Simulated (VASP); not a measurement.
# MoWSe2S2 (an interface model) in VASP: single point with PBEsol+D3(BJ)

Aim: the single point of MoWSe2S2 (an interface model) with PBEsol+D3(BJ).

Program: VASP 6.6.1. These are calculated values, not measurements. Logs are shortened: lines on timing, memory, paths and dates and some standing lists are left out, and cuts for length are marked.

### 1 The cell of the first run

The cell holds layers of an interface, 6 atoms: a = 3.178 Å, b = 3.178 Å, c = 24.600 Å, α = 90.00°, β = 90.00°, γ = 120.00°.

### 2 Single point, PBEsol+D3(BJ)

INCAR

```
ALGO = Normal
DIPOL = 0.5 0.5 0.499
EDIFF = 1E-6
ENCUT = 400
GGA = PS
GGA_COMPAT = False
IDIPOL = 3
ISIF = 2
ISMEAR = 0
IVDW = 12
LASPH = True
LCHARG = False
LDIPOL = True
LREAL = False
LWAVE = False
NBANDS = 35
NELM = 120
NELMDL = -8
PREC = Accurate
SIGMA = 0.04
```

KPOINTS

```
k-points
0
Gamma
  12 12 1
```

POSCAR

```
MoWSe2S2
1.0
    3.1784751323      0.0000000000      0.0000000000
   -1.5892375662      2.7526402098      0.0000000000
    0.0000000000      0.0000000000     24.6000000000
S Mo Se W
2 1 2 1
Direct
    0.6666666667      0.3333333333      0.2988560633
    0.6666666667      0.3333333333      0.5698477709
    0.3333333333      0.6666666667      0.3610346513
    0.6666666667      0.3333333333      0.4301883262
    0.6666666667      0.3333333333      0.7020246225
    0.3333333333      0.6666666667      0.6323575089
```

Potentials or basis: VASP PAW PBE potentials, release 64 (S, Mo_sv, Se, W_sv).

Run with:

```bash
$ cat potpaw_PBE.64/S/POTCAR potpaw_PBE.64/Mo_sv/POTCAR potpaw_PBE.64/Se/POTCAR potpaw_PBE.64/W_sv/POTCAR > POTCAR
$ mpirun -np 1 vasp_std > vasp.out
```

OUTCAR:

```text
EDIFF = 1E-6
   ENCUT = 400
   GGA = PS
   ISIF = 2
   ISMEAR = 0
   IVDW = 12
   LASPH = True
   LREAL = False
   NELM = 120
   NELMDL = -8
   PREC = Accurate
 IVDW          = 12

 ion  position               nearest neighbor table
   1  0.667  0.333  0.299-   3 2.39   3 2.39   3 2.39
   2  0.667  0.333  0.570-   6 2.39   6 2.39   6 2.39
   3  0.333  0.667  0.361-   1 2.39   1 2.39   1 2.39   4 2.50   4 2.50   4 2.50
   4  0.667  0.333  0.430-   3 2.50   3 2.50   3 2.50
   5  0.667  0.333  0.702-   6 2.51   6 2.51   6 2.51
   6  0.333  0.667  0.632-   2 2.39   2 2.39   2 2.39   5 2.51   5 2.51   5 2.51

  LATTYP: Found a hexagonal cell.
 ALAT       =     3.1784751323
 C/A-ratio  =     7.7395603162

  Lattice vectors:

 A1 = (   3.1784751323,   0.0000000000,   0.0000000000)
 A2 = (  -1.5892375662,   2.7526402098,   0.0000000000)
 A3 = (   0.0000000000,   0.0000000000,  24.6000000000)

Analysis of symmetry for initial positions (statically):
=====================================================================
 Subroutine PRICEL returns:
 Original cell was already a primitive cell.

 Routine SETGRP: Setting up the symmetry group for a
 hexagonal supercell.

 Subroutine GETGRP returns: Found  6 space group operations
 (whereof  6 operations were pure point group operations)
 out of a pool of 24 trial point group operations.

The static configuration has the point symmetry C_3v.

Analysis of symmetry for dynamics (positions and initial velocities):
=====================================================================
 Subroutine PRICEL returns:
 Original cell was already a primitive cell.

 Routine SETGRP: Setting up the symmetry group for a
 hexagonal supercell.

 Subroutine GETGRP returns: Found  6 space group operations
 (whereof  6 operations were pure point group operations)
 out of a pool of 24 trial point group operations.

The dynamic configuration has the point symmetry C_3v.

 Subroutine INISYM returns: Found  6 space group operations
 (whereof  6 operations are pure point group operations),
 and found     1 'primitive' translations

----------------------------------------------------------------------------------------

                                     Primitive cell

  volume of cell :     215.2303

  direct lattice vectors                    reciprocal lattice vectors
     3.178475132  0.000000000  0.000000000     0.314616273  0.181643790  0.000000000
    -1.589237566  2.752640210  0.000000000     0.000000000  0.363287580  0.000000000
     0.000000000  0.000000000 24.600000000     0.000000000  0.000000000  0.040650407
[... 99 lines left out ...]
   EMIN   =  10.00;   EMAX   =-10.00  energy-range for DOS
   EFERMI =   0.00;   METHOD = LEGACY
   ISMEAR =     0;   SIGMA  =   0.04  broadening in eV -4-tet -1-fermi 0-gaus
   EFERMI_NEDOS =   21; number of points for ismear=-14 and -15
   IALGO  =     38    algorithm
   IMIX   =      4    mixing-type and parameters
     AMIX     =   0.40;   BMIX     =  1.00
     AMIX_MAG =   1.60;   BMIX_MAG =  1.00
  volume/ion in A,a.u.               =      35.87       242.07
  Fermi-wavevector in a.u.,A,eV,Ry     =   1.019627  1.926816 14.145161  1.039640
  Thomas-Fermi vector in A             =   2.153152
   LORBIT       =      0    0 simple, 1 ext, 2 COOP (PROOUT), +10 PAW based schemes
   GGA     = PS    functional components
   LHFCALC =     F    Hartree Fock is set to
   AEXX    =    0.0000 exact exchange contribution
   IVDW    =    12    specifies the selected vdW correction
   LEPSILON=     F    determine dielectric tensor
   LRPA    =     F    only Hartree local field effects (RPA)
 non-spin polarized calculation
 Gauss-broadening in eV      SIGMA  =   0.04
  energy-cutoff  :      400.00
  volume of cell :      215.23
 maximum number of plane-waves:      3933
 NGX is ok and might be reduce to    24
   NGX = 11   NGY = 11   NGZ = 81

 dipolmoment           0.000000      0.000000      0.000012 electrons x Angstroem

 number of electron      51.9999997 magnetization

 dipolmoment           0.000000      0.000000     -0.064226 electrons x Angstroem

 Free energy of the ion-electron system (eV)
  ---------------------------------------------------
  ext. energy  EPLUGINS =         0.00000000
  ---------------------------------------------------
  free energy    TOTEN  =       -46.64146427 eV

  energy without entropy =      -46.64146427  energy(sigma->0) =      -46.64146427

 E-fermi :   1.2434     XC(G=0):  -6.1474

 val. band max:        0.9203945912   @ k =   0.0000   0.0000   0.0000
 cond. band min:       2.2180079411   @ k =   0.1667   0.1667   0.0000
 fundamental gap:      1.2976133499
 Fermi energy:         1.2434359838

 k-point     1 :       0.0000    0.0000    0.0000
  band No.  band energies     occupation
      1     -73.3514      2.00000
      2     -59.7210      2.00000
      3     -37.6531      2.00000
      4     -37.4419      2.00000
      5     -37.4419      2.00000
      6     -33.9596      2.00000
[... 711 lines left out ...]
     34       6.2370      0.00000
     35       6.5111      0.00000

------------------------ aborting loop because EDIFF is reached ----------------------------------------

 vacuum level on the upper side and lower side of the slab       (xc-potential included)        -0.774         0.508

 Edisp (eV)   -1.98229

 E8    (eV) :    -1.3169

  FORCE on cell =-STRESS in cart. coord.  units (eV):
  Direction    XX          YY          ZZ          XY          YZ          ZX
  --------------------------------------------------------------------------------------
  -------------------------------------------------------------------------------------
  Total      -0.15962    -0.15962     0.09322     0.00000    -0.00000     0.00000
  in kB      -1.18823    -1.18823     0.69393     0.00000    -0.00000     0.00000
  external pressure =       -0.56 kB  Pullay stress =        0.00 kB

 VOLUME and BASIS-vectors are now :
 -----------------------------------------------------------------------------
  energy-cutoff  :      400.00
  volume of cell :      215.23
      direct lattice vectors                 reciprocal lattice vectors
     3.178475132  0.000000000  0.000000000     0.314616273  0.181643790  0.000000000
    -1.589237566  2.752640210  0.000000000     0.000000000  0.363287580  0.000000000
     0.000000000  0.000000000 24.600000000     0.000000000  0.000000000  0.040650407

 POSITION                                       TOTAL-FORCE (eV/Angst)
 -----------------------------------------------------------------------------------
      1.58924      0.91755      7.35186        -0.000000      0.000000     -0.007249
      1.58924      0.91755     14.01826        -0.000000      0.000000     -0.023439
     -0.00000      1.83509      8.88145        -0.000000     -0.000000     -0.045731
      1.58924      0.91755     10.58263        -0.000000     -0.000000      0.051266
      1.58924      0.91755     17.26981        -0.000000     -0.000000      0.064029
     -0.00000      1.83509     15.55599         0.000000     -0.000000     -0.038876
 -----------------------------------------------------------------------------------
    total drift:                                0.000000     -0.000000     -0.000167

  FREE ENERGIE OF THE ION-ELECTRON SYSTEM (eV)
  ---------------------------------------------------
  free  energy   TOTEN  =       -48.6237561817 eV

  energy  without entropy=      -48.6237561817  energy(sigma->0) =      -48.62375618

 vacuum level on the upper side and lower side of the slab         5.477         6.795
```

OSZICAR:

```text
N       E                     dE             d eps       ncg     rms          rms(c)
DAV:   1     0.397467915426E+03    0.39747E+03   -0.24851E+04  1586   0.106E+03
DAV:   2    -0.214666887432E+02   -0.41893E+03   -0.40572E+03  1657   0.302E+02
DAV:   3    -0.483133831616E+02   -0.26847E+02   -0.26481E+02  1689   0.729E+01
[... 20 lines left out ...]
DAV:  24    -0.466414430537E+02   -0.30196E-04   -0.10372E-06  1106   0.272E-03    0.839E-04
DAV:  25    -0.466414576144E+02   -0.14561E-04   -0.76253E-07  1121   0.168E-03    0.524E-04
DAV:  26    -0.466414616829E+02   -0.40684E-05   -0.17030E-07   975   0.930E-04    0.544E-04
DAV:  27    -0.466414641573E+02   -0.24745E-05   -0.17522E-07   971   0.831E-04    0.231E-04
DAV:  28    -0.466414642697E+02   -0.11236E-06   -0.14525E-08   748   0.331E-04
   1 F= -.48623756E+02 E0= -.48623756E+02  d E =-.755960E-32
```

Wall time 3.4 min (1 thread of Intel Xeon 8481C, shared host); peak memory 0.36 GiB.

Results:

* Free energy: -48.6238 eV
* Largest force: 0.064 eV/Å
* Band gap on the k mesh: 1.30 eV (least direct gap 1.54 eV)
* Dispersion energy per atom: -0.330 eV

Forces in eV/Å, atoms in the order of the input:
```
S    0.000  0.000 -0.007
S    0.000  0.000 -0.023
Mo   0.000  0.000 -0.046
Se   0.000  0.000  0.051
Se   0.000  0.000  0.064
W    0.000  0.000 -0.039
```

Caveat: the PAW data sets were made with another functional, which shifts forces and pressure a little; spin-orbit coupling is left out, which moves the levels of the heavy elements.
